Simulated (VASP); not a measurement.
As, 2 atoms in the cell. The cell holds a sheet with vacuum, 2 atoms: a = 3.526 Å, b = 3.526 Å, c = 26.600 Å, α = 90.00°, β = 90.00°, γ = 120.00°. 

```yaml
Program: VASP 6.6.1
Task: single point
Functional: PBEsol
Dispersion: D4
Potentials_or_basis: VASP PAW PBE potentials, release 64 (As)
Cutoff: 400 eV
k_mesh: 12 × 12 × 1
Occupations: gaussian, width 0.03 eV
Spin: no spin polarisation
Dipole_correction: yes
Further_INCAR_settings: ALGO = Normal; EDIFF = 1e-06; NBANDS = 12; NELMDL = -8
```

Potentials or basis: VASP PAW PBE potentials, release 64 (As).

Run with:

```bash
$ cat potpaw_PBE.64/As/POTCAR > POTCAR
$ mpirun -np 1 vasp_std > vasp.out
```

Hardware: 1 thread of Intel Xeon 8481C, with other jobs on the host.

Estimate the wall time of this run.

It took 57 s on 1 thread of Intel Xeon 8481C, with other jobs on the host, peak memory 0.3 GiB. Counts: scf iterations 22, k points 19.
